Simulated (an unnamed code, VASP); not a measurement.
ZrS2 in VASP and in the unnamed code

The input POSCAR:

```
ZrS2
1.0
    3.8213750484      0.0000000000      0.0000000000
   -1.9106875242      3.3094078693      0.0000000000
    0.0000000000      0.0000000000      5.7397191487
Zr S
1 2
Direct
    0.0000000000      0.0000000000      0.0000000000
    0.3333333333      0.6666666667      0.2390644428
    0.6666666667      0.3333333333      0.7609355572
```

INCAR.step1

```
  ALGO = Normal
  EDIFF = 1E-5
  ENCUT = 400
  GGA = PE
  GGA_COMPAT = False
  ISIF = 2
  ISMEAR = 0
  LASPH = True
  LREAL = False
  LWAVE = True
  NBANDS = 19
  NELM = 120
  PREC = Accurate
  SIGMA = 0.01
```

File INCAR.step2:

```
  ALGO = Normal
  EDIFF = 1E-6
  ENCUT = 400
  GGA = PE
  GGA_COMPAT = False
  HFSCREEN = 0.2079
  ISIF = 2
  ISMEAR = 0
  ISTART = 1
  LASPH = True
  LCHARG = True
  LELF = True
  LHFCALC = True
  LREAL = False
  LVHAR = True
  LWAVE = False
  NBANDS = 19
  NELM = 120
  PREC = Accurate
  PRECFOCK = Normal
  SIGMA = 0.01
```

File KPOINTS:

```
k-points
0
Gamma
  6 6 4
```

Input for the unnamed code:

```yaml
crystal:
  lattice:
    - [3.8213750484, 0.0, 0.0]
    - [-1.9106875242, 3.3094078693, 0.0]
    - [0.0, 0.0, 5.7397191487]
  atoms:
    - { symbol: Zr, position: [0.0, 0.0, 0.0] }
    - { symbol: S, position: [0.3333333333, 0.6666666667, 0.2390644428] }
    - { symbol: S, position: [0.6666666667, 0.3333333333, 0.7609355572] }
kpoints:
  mp_grid: { grid: [6, 6, 4] }
  band_path:
    path:
      - [0.0, 0.0, 0.0]
      - [0.5, 0.0, 0.0]
      - [0.3333333333, 0.3333333333, 0.0]
      - [0.0, 0.0, 0.5]
      - [0.5, 0.0, 0.5]
      - [0.3333333333, 0.3333333333, 0.5]
      - [0.0, 0.5, 0.5]
    npoints: 1
hamiltonian:
  xc: hse06
scf:
  occupations: { method: fixed }
  n_extra_bands: 4
output:
  forces: true
  stress: true
  eigenvalues: true
```

Change from the starting cell: epitaxial_xy strain +4.0%.

Alike in both runs: task single point; functional HSE06; k mesh 6 × 6 × 4; no spin polarisation.

|  | VASP | unnamed code |
| --- | --- | --- |
| version | VASP 6.6.1 | unnamed code |
| potentials or method | VASP PAW PBE potentials, release 64 (Zr_sv, S) | plane waves, PAW |
| plane-wave cutoff (eV) | 400 | 420 |
| occupations | gaussian, width 0.01 eV | fixed |
| valence electrons in the cell | 24 | 24 |

```tsv
	VASP	unnamed code	unnamed code less VASP
gap on the k mesh at the Fermi level (eV)	1.86	1.86	+0.003
pressure (GPa)	-3.8	-3.7	+0.10
traceless stress, the component that is largest in VASP (GPa)	4.34	4.30	-0.042
rms of the force components (eV/Å)	0.083	0.085	+0.0022
```

Atom by atom the forces differ by 0.002 eV/Å (rms over components). The unnamed code's warnings: stress exchange threshold loose, stress scf threshold loose.

How long it took:

|  | VASP | unnamed code |
| --- | --- | --- |
| wall time | not given | 30 s |
| run on | 1 core | 2 threads |
| processor | Intel Xeon Platinum 8259CL (Skylake/Cascade Lake) | AMD EPYC 7R13 (Zen 3) |
| GPUs | none | 1 NVIDIA H100 GPU |
| launch command | `mpirun -np 1 vasp_std > vasp.out` | not recorded |

Each time is that of a single run on a host shared with other jobs, which can slow it. A run may also have computed things that aren't shown. The unnamed code was a development build. These times show the scale of the cost.
